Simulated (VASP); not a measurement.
Write the native input for VASP 6.6.1 that does the following.

```yaml
Task: G0W0 quasiparticle levels
Functional: PBE
Potentials_or_basis: VASP PAW PBE potentials, release 64 (Pb_d_GW, O_GW)
Cutoff: 500 eV
k_mesh: 4 × 4 × 2
Occupations: gaussian, width 0.01 eV
Spin: no spin polarisation
Dipole_correction: no
GW_scheme: G0W0
GW_iterations: 1
Cutoff_of_the_response_function: 150
Frequency_points: 96
Empty_bands: 105
Further_INCAR_settings: ALGO = EVGW0; EDIFF = 1e-08; NBANDS = 127
```

Crystal: PbO.

```xyz
4
Lattice="3.9804 0.0000 0.0000 0.0000 3.9804 0.0000 0.0000 0.0000 5.0009" Properties=species:S:1:pos:R:3 pbc="T T T"
Pb    0.0000    1.9902    1.1834
Pb    1.9902    0.0000    3.8175
O     0.0000    0.0000    0.0000
O     1.9902    1.9902    0.0000
```

One way to write it, as run:

POSCAR

```
PbO
1.0
    3.9804039053      0.0000000000      0.0000000000
    0.0000000000      3.9804039053      0.0000000000
    0.0000000000      0.0000000000      5.0009130197
Pb O
2 2
Direct
    0.0000000000      0.5000000000      0.2366325589
    0.5000000000      0.0000000000      0.7633674411
    0.0000000000      0.0000000000      0.0000000000
    0.5000000000      0.5000000000      0.0000000000
```

INCAR.step1

```
PREC = Accurate
ENCUT = 500
EDIFF = 1E-8
ISMEAR = 0
SIGMA = 0.01
LREAL = F
LASPH = T
NELM = 60
ALGO = Normal
LWAVE = T
LCHARG = F
GGA = PE
```

INCAR.step2

```
PREC = Accurate
ENCUT = 500
EDIFF = 1E-8
ISMEAR = 0
SIGMA = 0.01
LREAL = F
LASPH = T
NELM = 1
ALGO = Exact
LWAVE = T
LCHARG = F
GGA = PE
NBANDS = 127
LOPTICS = T
ISTART = 1
```

INCAR.step3

```
PREC = Accurate
ENCUT = 500
EDIFF = 1E-8
ISMEAR = 0
SIGMA = 0.01
LREAL = F
LASPH = T
ALGO = EVGW0
LWAVE = F
LCHARG = F
GGA = PE
NELMGW = 1
NBANDS = 127
ENCUTGW = 150.0
NOMEGA = 96
PRECFOCK = Fast
ISTART = 1
NBANDSGW = 30
OMEGAMAX = 20
```

KPOINTS

```
Automatic mesh
0
Gamma
  4 4 2
```

Potentials or basis: VASP PAW PBE potentials, release 64 (Pb_d_GW, O_GW).

Run with:

```sh
$ cat potpaw_PBE.64/Pb_d_GW/POTCAR potpaw_PBE.64/O_GW/POTCAR > POTCAR
$ cp INCAR.step1 INCAR
$ mpirun -np 1 vasp_std > vasp.out
$ cp INCAR.step2 INCAR
$ mpirun -np 1 vasp_std > vasp.out
$ cp INCAR.step3 INCAR
$ mpirun -np 1 vasp_std > vasp.out
```

Results of the run:

* Quasiparticle gap: 1.60 eV
* Least direct quasiparticle gap: 2.19 eV
* Band gap of the starting levels on the mesh: 1.23 eV
* Least direct gap of the starting levels on the mesh: 2.27 eV

Caveat: the k points lie up to 0.63 Å⁻¹ apart; bands, screening cutoff and mesh are small and nothing is extrapolated, so the quasiparticle values aren't converged; spin-orbit coupling is left out, which moves the levels of the heavy elements.

Wall time 8.3 min on 1 thread of Intel(R) Xeon(R) Platinum 8559C (Emerald Rapids), with other jobs on the host, peak memory 1.3 GiB.
